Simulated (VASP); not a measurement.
Na3SeI: single point with LDA

Crystal: Na3SeI.

```
I Se Na
1.0
     5.30780    0.00000    0.00000
     0.00000    5.30780    0.00000
     0.00000    0.00000    5.30780
I Se Na
1 1 3
Direct
  0.00000 0.00000 0.00000
  0.50000 0.50000 0.50000
  0.50000 0.50000 0.00000
  0.50000 0.00000 0.50000
  0.00000 0.50000 0.50000
```

```yaml
Program: VASP 6.6.1
Task: single point
Functional: LDA
Potentials_or_basis: VASP PAW LDA potentials, release 64 (I, Se, Na_pv)
Cutoff: 500 eV
k_mesh: 6 × 6 × 6
Occupations: gaussian, width 0.02 eV
Spin: no spin polarisation
Dipole_correction: no
Further_INCAR_settings: ALGO = Normal; EDIFF = 1e-06; NBANDS = 25
```

| Property | Result |
| --- | --- |
| Pressure | 0.3 GPa |
| Band gap on the k mesh | 2.25 eV |

Levels at points of the mesh, in eV from the valence-band top:
```tsv
k point	band 13	band 14	band 15	band 16	band 17	band 18	band 19	band 20	band 21	band 22
(0.00, 0.00, 0.00)	-1.36	-1.36	0.00	0.00	0.00	2.25	4.19	4.19	7.15	7.15
(0.50, 0.00, 0.00)	-1.09	-1.06	-1.06	-0.37	-0.37	4.63	5.06	5.08	6.20	7.05
(0.50, 0.50, 0.00)	-2.12	-0.98	-0.31	-0.19	-0.19	3.81	4.03	5.62	5.62	7.10
(0.50, 0.50, 0.50)	-1.55	-1.55	-0.98	-0.98	-0.98	6.03	6.03	6.03	6.13	6.13
```

Run time: 39 s on 1 thread of Intel Xeon 8481C (shared host), peak memory 0.25 GiB.

Caveat: spin-orbit coupling is left out, which moves the levels of the heavy elements.
